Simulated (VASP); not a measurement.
# H4CO in VASP: single point with r2SCAN+D3(BJ)

Aim: the single point of H4CO with r2SCAN+D3(BJ).

Program: VASP 6.6.1. These are calculated values, not measurements. Logs are shortened: lines on timing, memory, paths and dates and some standing lists are left out, and cuts for length are marked.

## Step 1: The cell of the first run

The cell holds a disordered packing, 36 atoms: a = 7.619 Å, b = 7.619 Å, c = 7.619 Å, α = 90.00°, β = 90.00°, γ = 90.00°.

## Step 2: Single point, r2SCAN+D3(BJ)

Contents of POSCAR:

```
H4CO
1.0
    7.6185600000      0.0000000000      0.0000000000
    0.0000000000      7.6185600000      0.0000000000
    0.0000000000      0.0000000000      7.6185600000
C O H
6 6 24
Direct
    0.8057296917      0.0834015877     -0.0552729125
    0.8717264155      0.1784982989      0.4669780116
    0.4937284736      0.5668787802      0.8278598580
    0.9003407468      0.6685515373      0.3445401756
    0.3890367734      0.4203025244      0.3752677671
    0.0789256762      0.4285718036      0.9577137937
    0.9436691448     -0.0109600764      0.0393775202
    0.9738060736      0.2883615801      0.5697270875
    0.4989263063      0.3952584215      0.9065886467
    0.7889154906      0.6979665449      0.1888677125
    0.3395786080      0.2684234291      0.4902632518
    0.1618416079      0.2885453419      1.0448562458
    0.7389979209     -0.0079017557     -0.1482563634
    1.0443443380      0.0629646547      0.0655635711
    0.7013530116      0.1306021085      0.0241515457
    0.8551484795      0.1856256300     -0.1304314726
    0.7697386383      0.1057155158      0.5415590348
    1.0941962786      0.2804073211      0.5407321069
    0.7861853159      0.2490234375      0.3662240633
    0.9526734711      0.0834803427      0.3898637013
    0.3610131048      0.5987089424      0.7928926201
    0.6114147555      0.4024120044      0.9670462660
    0.5671806746      0.6591009325      0.9105526504
    0.5708034064      0.5672856813      0.7069971228
    0.8044696111      0.6253675235      0.4423276840
    0.8563166793      0.7984185988      0.1403283560
    1.0051505796      0.5543567288      0.3253895749
    0.9712334089      0.7918688046      0.3736401630
    0.2710223454      0.4212213332      0.2926143523
    0.3974504368      0.2849619876      0.6019378990
    0.3979754704      0.5394720262      0.4547184770
    0.5204001806      0.4028845346      0.3286447833
   -0.0610876596      0.4126632855      0.9411883611
    0.2833475092      0.3058977025      1.0287114625
    0.1046785744      0.5529260123      1.0403540827
    0.1216765373      0.4283486643      0.8257203461
```

Contents of INCAR.step1:

```
SYSTEM = H4CO
PREC = Accurate ; ENCUT = 580
ISMEAR = -1 ; SIGMA = 0.02
LREAL = Auto ; LASPH = .TRUE.
NELM = 120 ; NBANDS = 66
GGA = PE ; ALGO = Normal
EDIFF = 1E-5 ; LWAVE = .TRUE.
LCHARG = .FALSE. ; GGA_COMPAT = .FALSE.
```

Contents of INCAR.step2:

```
SYSTEM = H4CO
PREC = Accurate ; ENCUT = 580
EDIFF = 1E-6 ; ISMEAR = -1
SIGMA = 0.02 ; LREAL = Auto
LASPH = .TRUE. ; NELM = 120
ALGO = Normal ; ISIF = 2
LWAVE = .FALSE. ; LCHARG = .FALSE.
METAGGA = R2SCAN ; LMIXTAU = .TRUE.
IVDW = 12 ; VDW_S6 = 1.0
VDW_S8 = 0.78981345 ; VDW_A1 = 0.49484001
VDW_A2 = 5.73083694 ; NBANDS = 66
ISTART = 1 ; GGA_COMPAT = .FALSE.
```

Contents of KPOINTS:

```
Automatic mesh
0
G
  1 1 1
  0 0 0
```

Potentials or basis: VASP PAW PBE potentials, release 64 (C, O, H).

Started as:

```console
$ cat potpaw_PBE.64/C/POTCAR potpaw_PBE.64/O/POTCAR potpaw_PBE.64/H/POTCAR > POTCAR
$ cp INCAR.step1 INCAR
$ mpirun -np 1 vasp_gam > vasp.out
$ cp INCAR.step2 INCAR
$ mpirun -np 1 vasp_gam > vasp.out
```

OUTCAR:

```text
SYSTEM = H4CO
   PREC = Accurate
   ENCUT = 580
   EDIFF = 1E-6
   ISMEAR = -1
   LREAL = Auto
   LASPH = .TRUE.
   NELM = 120
   ISIF = 2
   METAGGA = R2SCAN
   IVDW = 12
   ISTART = 1
 IVDW          = 12

 ion  position               nearest neighbor table
   1  0.806  0.083  0.945-  16 1.04  15 1.06  13 1.12   7 1.46
   2  0.872  0.178  0.467-  17 1.11  20 1.12  19 1.14   8 1.38
   3  0.494  0.567  0.828-  21 1.07  24 1.09  23 1.10   9 1.44
   4  0.900  0.669  0.345-  25 1.09  28 1.11  27 1.19  10 1.48
   5  0.389  0.420  0.375-  32 1.07  31 1.09  29 1.10  11 1.50
   6  0.079  0.429  0.958-  36 1.06  33 1.08  35 1.15  12 1.41
   7  0.944  0.989  0.039-  14 0.97   1 1.46
   8  0.974  0.288  0.570-  18 0.95   2 1.38
   9  0.499  0.395  0.907-  22 0.97   3 1.44
  10  0.789  0.698  0.189-  26 0.99   4 1.48
  11  0.340  0.268  0.490-  30 0.97   5 1.50
  12  0.162  0.289  0.045-  34 0.94   6 1.41
  13  0.739  0.992  0.852-   1 1.12
  14  0.044  0.063  0.066-   7 0.97
  15  0.701  0.131  0.024-   1 1.06
  16  0.855  0.186  0.870-   1 1.04
  17  0.770  0.106  0.542-   2 1.11
  18  0.094  0.280  0.541-   8 0.95
[... 16 lines left out ...]
  35  0.105  0.553  0.040-   6 1.15
  36  0.122  0.428  0.826-   6 1.06

  LATTYP: Found a simple cubic cell.
 ALAT       =     7.6185600000

  Lattice vectors:

 A1 = (   7.6185600000,   0.0000000000,   0.0000000000)
 A2 = (   0.0000000000,   7.6185600000,   0.0000000000)
 A3 = (   0.0000000000,   0.0000000000,   7.6185600000)

Analysis of symmetry for initial positions (statically):
=====================================================================
 Subroutine PRICEL returns:
 Original cell was already a primitive cell.

 Routine SETGRP: Setting up the symmetry group for a
 simple cubic supercell.

 Subroutine GETGRP returns: Found  1 space group operations
 (whereof  1 operations were pure point group operations)
 out of a pool of 48 trial point group operations.

The static configuration has the point symmetry C_1 .

Analysis of symmetry for dynamics (positions and initial velocities):
=====================================================================
 Subroutine PRICEL returns:
 Original cell was already a primitive cell.

 Routine SETGRP: Setting up the symmetry group for a
 simple cubic supercell.

 Subroutine GETGRP returns: Found  1 space group operations
 (whereof  1 operations were pure point group operations)
 out of a pool of 48 trial point group operations.

The dynamic configuration has the point symmetry C_1 .

 Subroutine INISYM returns: Found  1 space group operations
 (whereof  1 operations are pure point group operations),
 and found     1 'primitive' translations

----------------------------------------------------------------------------------------

                                     Primitive cell

  volume of cell :     442.1999

  direct lattice vectors                    reciprocal lattice vectors
     7.618560000  0.000000000  0.000000000     0.131258401  0.000000000  0.000000000
     0.000000000  7.618560000  0.000000000     0.000000000  0.131258401  0.000000000
     0.000000000  0.000000000  7.618560000     0.000000000  0.000000000  0.131258401

  length of vectors
     7.618560000  7.618560000  7.618560000     0.131258401  0.131258401  0.131258401

  position of ions in fractional coordinates (direct lattice)
     0.805729692  0.083401588  0.944727087
     0.871726415  0.178498299  0.466978012
     0.493728474  0.566878780  0.827859858
     0.900340747  0.668551537  0.344540176
     0.389036773  0.420302524  0.375267767
     0.078925676  0.428571804  0.957713794
[... 28 lines left out ...]
     0.104678574  0.552926012  0.040354083
     0.121676537  0.428348664  0.825720346

  ion indices of the primitive-cell ions
   primitive index   ion index
                 1           1
                 2           2
                 3           3
                 4           4
                 5           5
                 6           6
[... 28 lines left out ...]
                35          35
                36          36

----------------------------------------------------------------------------------------

 KPOINTS: Automatic mesh

Automatic generation of k-mesh.
 Grid dimensions read from file:
 generate k-points for:    1    1    1

 Generating k-lattice:

  Cartesian coordinates                     Fractional coordinates (reciprocal lattice)
     0.131258401  0.000000000  0.000000000     1.000000000  0.000000000  0.000000000
     0.000000000  0.131258401  0.000000000     0.000000000  1.000000000  0.000000000
     0.000000000  0.000000000  0.131258401     0.000000000  0.000000000  1.000000000

  Length of vectors
     0.131258401  0.131258401  0.131258401

  Shift w.r.t. Gamma in fractional coordinates (k-lattice)
     0.000000000  0.000000000  0.000000000

 Subroutine IBZKPT returns following result:
 ===========================================

 Found      1 irreducible k-points:

 Following reciprocal coordinates:
            Coordinates               Weight
  0.000000  0.000000  0.000000      1.000000
   k-points           NKPTS =      1   k-points in BZ     NKDIM =      1   number of bands    NBANDS=     66
   number of dos      NEDOS =    301   number of ions     NIONS =     36
   total plane-waves  NPLWV = 216000
   dimension x,y,z NGX =    60 NGY =   60 NGZ =   60
   dimension x,y,z NGXF=   120 NGYF=  120 NGZF=  120
   ions per type =               6   6  24
   NGX,Y,Z   is equivalent  to a cutoff of  13.09, 13.09, 13.09 a.u.
   NGXF,Y,Z  is equivalent  to a cutoff of  26.19, 26.19, 26.19 a.u.
 SYSTEM =  H4CO
   PREC   = accura    normal or accurate (medium, high low for compatibility)
   ISTART =      1    job   : 0-new  1-cont  2-samecut
   ICHARG =      0    charge: 1-file 2-atom 10-const
   ISPIN  =      1    spin polarized calculation?
   LNONCOLLINEAR =      F non collinear calculations
   LSORBIT =      F    spin-orbit coupling
   LASPH  =      T    aspherical Exc in radial PAW
   ENCUT  =  580.0 eV  42.63 Ry    6.53 a.u.  14.96 14.96 14.96*2*pi/ulx,y,z
   NELM   =    120;   NELMIN=  2; NELMDL=  0     # of ELM steps
   EDIFF  = 0.1E-05   stopping-criterion for ELM
   LREAL  =      T    real-space projection
   EDIFFG = 0.1E-04   stopping-criterion for IOM
   NSW    =      0    number of steps for IOM
   IBRION =     -1    ionic relax: 0-MD 1-quasi-New 2-CG
   NFREE  =      0    steps in history (QN), initial steepest desc. (CG)
   ISIF   =      2    stress and relaxation
   ISYM   =      2    0-nonsym 1-usesym 2-fastsym
   POTIM  = 0.5000    time-step for ionic-motion
   TEBEG  =    0.0;   TEEND  =   0.0 temperature during run
   PSTRESS=    0.0 pullay stress
   NELECT =      84.0000    total number of electrons
   NUPDOWN=      -1.0000    fix difference up-down
   EMIN   =  10.00;   EMAX   =-10.00  energy-range for DOS
   EFERMI =   0.00;   METHOD = LEGACY
   ISMEAR =    -1;   SIGMA  =   0.02  broadening in eV -4-tet -1-fermi 0-gaus
   EFERMI_NEDOS =   21; number of points for ismear=-14 and -15
   IALGO  =     38    algorithm
   IMIX   =      4    mixing-type and parameters
     AMIX     =   0.40;   BMIX     =  1.00
     AMIX_MAG =   1.60;   BMIX_MAG =  1.00
  volume/ion in A,a.u.               =      12.28        82.89
  Fermi-wavevector in a.u.,A,eV,Ry     =   0.941084  1.778391 12.049850  0.885639
  Thomas-Fermi vector in A             =   2.068560
   LORBIT       =      0    0 simple, 1 ext, 2 COOP (PROOUT), +10 PAW based schemes
   METAGGA = R2SCAN    functional components
   LHFCALC =     F    Hartree Fock is set to
   AEXX    =    0.0000 exact exchange contribution
   IVDW    =    12    specifies the selected vdW correction
   LEPSILON=     F    determine dielectric tensor
   LRPA    =     F    only Hartree local field effects (RPA)
 non-spin polarized calculation
  energy-cutoff  :      580.00
  volume of cell :      442.20
 maximum number of plane-waves:      6975
 NGX is ok and might be reduce to    60

 number of electron      83.9999993 magnetization

 Free energy of the ion-electron system (eV)
  ---------------------------------------------------
  ext. energy  EPLUGINS =         0.00000000
  ---------------------------------------------------
  free energy    TOTEN  =      -193.10971207 eV

  energy without entropy =     -193.10971207  energy(sigma->0) =     -193.10971207

 E-fermi :  -3.0264     XC(G=0):  -6.0270

 val. band max:       -3.5086746925   @ k =   0.0000   0.0000   0.0000
 cond. band min:       1.6695141016   @ k =   0.0000   0.0000   0.0000
 fundamental gap:      5.1781887941
 Fermi energy:        -3.0263744075

 k-point     1 :       0.0000    0.0000    0.0000
  band No.  band energies     occupation
      1     -25.0079      2.00000
      2     -24.6746      2.00000
      3     -24.3406      2.00000
      4     -24.0596      2.00000
      5     -23.9139      2.00000
      6     -23.2593      2.00000
[... 46 lines left out ...]
     53       5.0511      0.00000
     54       5.2844      0.00000
 [bands above 54 left out]

------------------------ aborting loop because EDIFF is reached ----------------------------------------

 Edisp (eV)   -0.55260

 E8    (eV) :    -0.0858

  FORCE on cell =-STRESS in cart. coord.  units (eV):
  Direction    XX          YY          ZZ          XY          YZ          ZX
  --------------------------------------------------------------------------------------
  -------------------------------------------------------------------------------------
  Total      -5.42088    -1.57098     1.41142    -0.29282    -1.92687    -4.92141
  in kB     -19.64093    -5.69198     5.11384    -1.06093    -6.98144   -17.83122
  external pressure =       -6.74 kB  Pullay stress =        0.00 kB

 VOLUME and BASIS-vectors are now :
 -----------------------------------------------------------------------------
  energy-cutoff  :      580.00
  volume of cell :      442.20
      direct lattice vectors                 reciprocal lattice vectors
     7.618560000  0.000000000  0.000000000     0.131258401  0.000000000  0.000000000
     0.000000000  7.618560000  0.000000000     0.000000000  0.131258401  0.000000000
     0.000000000  0.000000000  7.618560000     0.000000000  0.000000000  0.131258401

 POSITION                                       TOTAL-FORCE (eV/Angst)
 -----------------------------------------------------------------------------------
      6.13850      0.63540      7.19746         0.157338     -2.551089     -0.050168
      6.64130      1.35990      3.55770        -1.182151     -0.814140     -1.882668
      3.76150      4.31880      6.30710         1.146945      0.095319     -0.488027
      6.85930      5.09340      2.62490         0.186016     -1.546215     -1.016622
      2.96390      3.20210      2.85900        -1.433814     -0.760350      1.973984
      0.60130      3.26510      7.29640         0.071394      1.686239      1.483000
[... 28 lines left out ...]
      0.79750      4.21250      0.30744        -0.361215     -0.914968     -1.469091
      0.92700      3.26340      6.29080         0.711024      0.741233     -1.162306
 -----------------------------------------------------------------------------------
    total drift:                               -0.002108      0.002673      0.000279

  FREE ENERGIE OF THE ION-ELECTRON SYSTEM (eV)
  ---------------------------------------------------
  free  energy   TOTEN  =      -193.6623152266 eV

  energy  without entropy=     -193.6623152266  energy(sigma->0) =     -193.66231523
```

It took 4.5 min on 1 thread of Intel Xeon 8481C, shared host; peak memory 0.54 GiB.

Results:

```
Free energy                : -193.6623 eV
Pressure                   : -0.7 GPa
Largest force              : 2.556 eV/Å
Band gap on the k mesh     : 5.18 eV
Dispersion energy per atom : -0.015 eV
```

Forces in eV/Å, atoms in the order of the input:
```
C    0.157 -2.551 -0.050
C   -1.182 -0.814 -1.883
C    1.147  0.095 -0.488
C    0.186 -1.546 -1.017
C   -1.434 -0.760  1.974
C    0.071  1.686  1.483
O   -1.000 -0.032 -0.298
O   -1.366  0.687  1.051
O    0.554  0.299  0.311
O    1.810  0.518  0.555
O    0.382  0.895 -0.182
O   -1.586 -1.210  0.658
H    0.631  0.107  0.463
H   -0.316  0.553 -0.336
H   -0.512  0.314  1.251
H    0.967  1.332 -1.079
H    0.694  0.098  0.227
H    1.462 -0.271 -0.551
H    0.971 -0.081  0.619
H   -0.477  0.378  0.479
H   -0.446  0.388  0.337
H   -0.403 -0.667  0.085
H   -0.828  0.228  0.206
H    0.012 -0.233 -0.359
H    0.645  0.203  0.463
H   -0.848 -0.342 -0.612
H   -1.609  1.633  0.143
H   -0.342 -0.533  0.321
H    1.068  0.402 -0.596
H    0.134 -0.146  0.086
H   -0.416  0.119  0.013
H    0.277 -0.406 -1.085
H   -0.284 -0.264  0.734
H    1.528  0.096 -0.292
H   -0.361 -0.915 -1.469
H    0.711  0.741 -1.162
```

Stress tensor (GPa, compression positive):
```
-1.96 -0.11 -1.78
-0.11 -0.57 -0.70
-1.78 -0.70  0.51
```

Levels at points of the mesh, in eV from the valence-band top:
```tsv
k point	band 38	band 39	band 40	band 41	band 42	band 43	band 44	band 45	band 46	band 47
(0.00, 0.00, 0.00)	-0.97	-0.77	-0.59	-0.20	0.00	5.18	6.32	6.47	6.81	7.15
```

Caveat: the k points lie up to 0.82 Å⁻¹ apart; the atoms stand as in a frame of molecular dynamics; the PAW data sets were made with another functional, which shifts forces and pressure a little.
